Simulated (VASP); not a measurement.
# Cu (Cmcm) in VASP: single point with LDA

Aim: the single point of Cu with LDA.

Everything below comes from runs of VASP 6.6.1. Logs are shortened: lines on timing, memory, paths and dates and some standing lists are left out, and cuts for length are marked.

## (1) The cell of the first run

Symmetry: Cmcm, No. 63, orthorhombic system. Conventional cell: a = 2.437 Å, b = 7.953 Å, c = 2.475 Å, α = 90.00°, β = 90.00°, γ = 90.00°. Within 3.2 Å of Cu (site symmetry m2m) lie 10 Cu at 2.44 to 2.54 Å.

## (2) Single point, LDA

Input file INCAR:

```
SYSTEM = Cu
ALGO = Normal ; EDIFF = 1E-6
ENCUT = 600 ; GGA = CA
GGA_COMPAT = .FALSE. ; ISIF = 2
ISMEAR = 1 ; LASPH = .TRUE.
LCHARG = .FALSE. ; LREAL = .FALSE.
LWAVE = .FALSE. ; NBANDS = 18
NELM = 120 ; PREC = Accurate
SIGMA = 0.15
```

Input file KPOINTS:

```
k-points
0
G
  14 14 13
  0 0 0
```

Input file POSCAR:

```
Cu
1.0
    1.2184636900     -3.9763780100      0.0000000000
    1.2184636900      3.9763780100      0.0000000000
    0.0000000000      0.0000000000      2.4754955200
Cu
2
Direct
    0.1338666504      0.8661333496      0.2500000000
    0.8661333496      0.1338666504      0.7500000000
```

Potentials or basis: VASP PAW LDA potentials, release 64 (Cu).

Launch:

```sh
cat potpaw_LDA.64/Cu/POTCAR > POTCAR
mpirun -np 1 vasp_std > vasp.out
```

OUTCAR:

```text
SYSTEM = Cu
   EDIFF = 1E-6
   ENCUT = 600
   GGA = CA
   ISIF = 2
   ISMEAR = 1
   LASPH = .TRUE.
   LREAL = .FALSE.
   NELM = 120
   PREC = Accurate

 ion  position               nearest neighbor table
   1  0.134  0.866  0.250-   2 2.46   2 2.46   2 2.54   2 2.54   2 2.54   2 2.54
   2  0.866  0.134  0.750-   1 2.46   1 2.46   1 2.54   1 2.54   1 2.54   1 2.54

  LATTYP: Found a base centered orthorhombic cell.
 ALAT       =     2.4369273800
 B/A-ratio  =     3.2634357861
 C/A-ratio  =     1.0158265447

  Lattice vectors:

 A1 = (   1.2184636900,  -3.9763780100,   0.0000000000)
 A2 = (   1.2184636900,   3.9763780100,   0.0000000000)
 A3 = (   0.0000000000,   0.0000000000,   2.4754955200)

Analysis of symmetry for initial positions (statically):
=====================================================================
 Subroutine PRICEL returns:
 Original cell was already a primitive cell.

 Routine SETGRP: Setting up the symmetry group for a
 base centered orthorhombic supercell.

 Subroutine GETGRP returns: Found  8 space group operations
 (whereof  4 operations were pure point group operations)
 out of a pool of  8 trial point group operations.

The static configuration has the point symmetry C_2h.
 The point group associated with its full space group is D_2h.

Analysis of symmetry for dynamics (positions and initial velocities):
=====================================================================
 Subroutine PRICEL returns:
 Original cell was already a primitive cell.

 Routine SETGRP: Setting up the symmetry group for a
 base centered orthorhombic supercell.

 Subroutine GETGRP returns: Found  8 space group operations
 (whereof  4 operations were pure point group operations)
 out of a pool of  8 trial point group operations.

The dynamic configuration has the point symmetry C_2h.
 The point group associated with its full space group is D_2h.

 Subroutine INISYM returns: Found  8 space group operations
 (whereof  4 operations are pure point group operations),
 and found     1 'primitive' translations

----------------------------------------------------------------------------------------

                                     Primitive cell

  volume of cell :      23.9879

  direct lattice vectors                    reciprocal lattice vectors
     1.218463690 -3.976378010  0.000000000     0.410352811 -0.125742572  0.000000000
     1.218463690  3.976378010  0.000000000     0.410352811  0.125742572  0.000000000
     0.000000000  0.000000000  2.475495520     0.000000000  0.000000000  0.403959527

  length of vectors
     4.158874348  4.158874348  2.475495520     0.429186001  0.429186001  0.403959527

  position of ions in fractional coordinates (direct lattice)
     0.133866650  0.866133350  0.250000000
     0.866133350  0.133866650  0.750000000

  ion indices of the primitive-cell ions
   primitive index   ion index
                 1           1
                 2           2

----------------------------------------------------------------------------------------

 KPOINTS: k-points

Automatic generation of k-mesh.
 Grid dimensions read from file:
 generate k-points for:   14   14   13

 Generating k-lattice:

  Cartesian coordinates                     Fractional coordinates (reciprocal lattice)
     0.029310915 -0.008981612  0.000000000     0.071428571 -0.000000000  0.000000000
     0.029310915  0.008981612  0.000000000    -0.000000000  0.071428571  0.000000000
     0.000000000  0.000000000  0.031073810     0.000000000  0.000000000  0.076923077

  Length of vectors
     0.030656143  0.030656143  0.031073810

  Shift w.r.t. Gamma in fractional coordinates (k-lattice)
     0.000000000  0.000000000  0.000000000

 Subroutine IBZKPT returns following result:
 ===========================================

 Found    399 irreducible k-points:

 Following reciprocal coordinates:
            Coordinates               Weight
  0.000000  0.000000  0.000000      1.000000
  0.071429  0.000000  0.000000      4.000000
  0.142857 -0.000000  0.000000      4.000000
  0.214286  0.000000  0.000000      4.000000
  0.285714  0.000000  0.000000      4.000000
  0.357143  0.000000  0.000000      4.000000
[... 16 lines left out ...]
  0.214286  0.142857  0.000000      4.000000
  0.285714  0.142857  0.000000      4.000000
 [... further k-points ...]
   k-points           NKPTS =    399   k-points in BZ     NKDIM =    399   number of bands    NBANDS=     18
   number of dos      NEDOS =    301   number of ions     NIONS =      2
   total plane-waves  NPLWV =  25920
   dimension x,y,z NGX =    36 NGY =   36 NGZ =   20
   dimension x,y,z NGXF=    72 NGYF=   72 NGZF=   40
   ions per type =               2
   NGX,Y,Z   is equivalent  to a cutoff of  14.39, 14.39, 13.43 a.u.
   NGXF,Y,Z  is equivalent  to a cutoff of  28.78, 28.78, 26.86 a.u.
 SYSTEM =  Cu
   PREC   = accura    normal or accurate (medium, high low for compatibility)
   ISTART =      0    job   : 0-new  1-cont  2-samecut
   ICHARG =      2    charge: 1-file 2-atom 10-const
   ISPIN  =      1    spin polarized calculation?
   LNONCOLLINEAR =      F non collinear calculations
   LSORBIT =      F    spin-orbit coupling
   LASPH  =      T    aspherical Exc in radial PAW
   ENCUT  =  600.0 eV  44.10 Ry    6.64 a.u.   8.31  8.31  4.94*2*pi/ulx,y,z
   NELM   =    120;   NELMIN=  2; NELMDL= -5     # of ELM steps
   EDIFF  = 0.1E-05   stopping-criterion for ELM
   LREAL  =      F    real-space projection
   EDIFFG = 0.1E-04   stopping-criterion for IOM
   NSW    =      0    number of steps for IOM
   IBRION =     -1    ionic relax: 0-MD 1-quasi-New 2-CG
   NFREE  =      0    steps in history (QN), initial steepest desc. (CG)
   ISIF   =      2    stress and relaxation
   ISYM   =      2    0-nonsym 1-usesym 2-fastsym
   POTIM  = 0.5000    time-step for ionic-motion
   TEBEG  =    0.0;   TEEND  =   0.0 temperature during run
   PSTRESS=    0.0 pullay stress
   NELECT =      22.0000    total number of electrons
   NUPDOWN=      -1.0000    fix difference up-down
   EMIN   =  10.00;   EMAX   =-10.00  energy-range for DOS
   EFERMI =   0.00;   METHOD = LEGACY
   ISMEAR =     1;   SIGMA  =   0.15  broadening in eV -4-tet -1-fermi 0-gaus
   EFERMI_NEDOS =   21; number of points for ismear=-14 and -15
   IALGO  =     38    algorithm
   IMIX   =      4    mixing-type and parameters
     AMIX     =   0.40;   BMIX     =  1.00
     AMIX_MAG =   1.60;   BMIX_MAG =  1.00
  volume/ion in A,a.u.               =      11.99        80.94
  Fermi-wavevector in a.u.,A,eV,Ry     =   1.590566  3.005733 34.421366  2.529899
  Thomas-Fermi vector in A             =   2.689241
   LORBIT       =      0    0 simple, 1 ext, 2 COOP (PROOUT), +10 PAW based schemes
   GGA     = CA    functional components
   LHFCALC =     F    Hartree Fock is set to
   AEXX    =    0.0000 exact exchange contribution
   IVDW    =     0    specifies the selected vdW correction
   LEPSILON=     F    determine dielectric tensor
   LRPA    =     F    only Hartree local field effects (RPA)
 non-spin polarized calculation
 Methfessel and Paxton  Order N= 1 SIGMA  =   0.15
  energy-cutoff  :      600.00
  volume of cell :       23.99
 maximum number of plane-waves:       813
 NGX is ok and might be reduce to    36

 number of electron      22.0000013 magnetization

 Free energy of the ion-electron system (eV)
  ---------------------------------------------------
  ext. energy  EPLUGINS =         0.00000000
  ---------------------------------------------------
  free energy    TOTEN  =        -9.07561229 eV

  energy without entropy =       -9.07541670  energy(sigma->0) =       -9.07554709

 E-fermi :   7.1223     XC(G=0): -12.9736

 val. band max:        7.1160852774   @ k =   0.5000   0.2143   0.1538
 cond. band min:       7.1280942523   @ k =   0.3571   0.2143   0.1538
 fundamental gap:      0.0120089750
 Fermi energy:         7.1222929311

 k-point     1 :       0.0000    0.0000    0.0000
  band No.  band energies     occupation
      1      -2.0919      2.00000
      2       2.1534      2.00000
      3       2.8901      2.00000
      4       3.3680      2.00000
      5       4.0855      2.00000
      6       4.3533      2.00000
[... 10 lines left out ...]
     17      26.7780      0.00000
     18      28.7599      0.00000

 k-point     2 :       0.0714    0.0000    0.0000
  band No.  band energies     occupation
      1      -1.9446      2.00000
      2       2.2092      2.00000
      3       2.9463      2.00000
      4       3.4192      2.00000
      5       4.1024      2.00000
      6       4.3483      2.00000
[... 10 lines left out ...]
     17      27.3016      0.00000
     18      30.4582      0.00000

 k-point     3 :       0.1429   -0.0000    0.0000
  band No.  band energies     occupation
      1      -1.5103      2.00000
      2       2.3554      2.00000
      3       3.1040      2.00000
      4       3.5637      2.00000
      5       4.1490      2.00000
      6       4.2596      2.00000
[... 10 lines left out ...]
     17      27.5805      0.00000
     18      30.8753      0.00000

 k-point     4 :       0.2143    0.0000    0.0000
  band No.  band energies     occupation
      1      -0.8153      2.00000
      2       2.5374      2.00000
      3       3.3145      2.00000
      4       3.6357      2.00000
      5       4.0050      2.00000
      6       4.2132      2.00000
[... 375 lines left out ...]
      4       3.5565      2.00000
      5       4.1450      2.00000
      6       4.2270      2.00000
[... 10 lines left out ...]
     17      28.1281      0.00000
     18      32.2009      0.00000

 k-point    23 :       0.2143    0.1429    0.0000
  band No.  band energies     occupation
      1       0.8390      2.00000
      2       2.8486      2.00000
      3       3.1315      2.00000
      4       3.5817      2.00000
      5       4.1799      2.00000
      6       4.2521      2.00000
[... 10 lines left out ...]
     17      28.5308      0.00000
     18      30.2610      0.00000

 k-point    24 :       0.2857    0.1429    0.0000
  band No.  band energies     occupation
      1       1.6413      2.00000
      2       2.7831      2.00000
      3       3.1517      2.00000
      4       3.6208      2.00000
      5       4.1319      2.00000
      6       4.2580      2.00000
[... 10 lines left out ...]
     17      27.6323      0.00000
     18      29.0886      0.00000

 [... further k-points ...]

------------------------ aborting loop because EDIFF is reached ----------------------------------------

  FORCE on cell =-STRESS in cart. coord.  units (eV):
  Direction    XX          YY          ZZ          XY          YZ          ZX
  --------------------------------------------------------------------------------------
  -------------------------------------------------------------------------------------
  Total       -0.9216631     -1.0468451     -0.9348539      0.0000000     -0.0000000      0.0000000
  in kB      -61.5588368    -69.9198690    -62.4398638      0.0000000     -0.0000000      0.0000000
  external PRESSURE =     -64.6395232 kB  Pullay stress =       0.0000000 kB

 VOLUME and BASIS-vectors are now :
 -----------------------------------------------------------------------------
  energy-cutoff  :      600.00
  volume of cell :       23.99
      direct lattice vectors                 reciprocal lattice vectors
     1.218463690 -3.976378010  0.000000000     0.410352811 -0.125742572  0.000000000
     1.218463690  3.976378010  0.000000000     0.410352811  0.125742572  0.000000000
     0.000000000  0.000000000  2.475495520     0.000000000  0.000000000  0.403959527

 POSITION                                       TOTAL-FORCE (eV/Angst)
 -----------------------------------------------------------------------------------
      1.21846      2.91177      0.61887         0.000000     -0.043370     -0.000000
      1.21846     -2.91177      1.85662         0.000000      0.043370      0.000000
 -----------------------------------------------------------------------------------
    total drift:                                0.000000      0.000000     -0.000000

  FREE ENERGIE OF THE ION-ELECTRON SYSTEM (eV)
  ---------------------------------------------------
  free  energy   TOTEN  =        -9.0756122883 eV

  energy  without entropy=       -9.0754166955  energy(sigma->0) =       -9.07554709
```

Wall time 3.1 min (1 thread of Intel Xeon (Emerald Rapids), shared host); peak memory 0.28 GiB.

What came out:

- Free energy: -9.0756 eV
- Pressure: -6.5 GPa
- Largest force: 0.043 eV/Å
- Band gap on the k mesh: zero (bands 11 and 12 overlap by 5.31 eV)

Forces on the atoms (eV/Å):
```
Cu   0.000 -0.043  0.000
Cu   0.000  0.043  0.000
```

Caveat: the cell stands under tension.
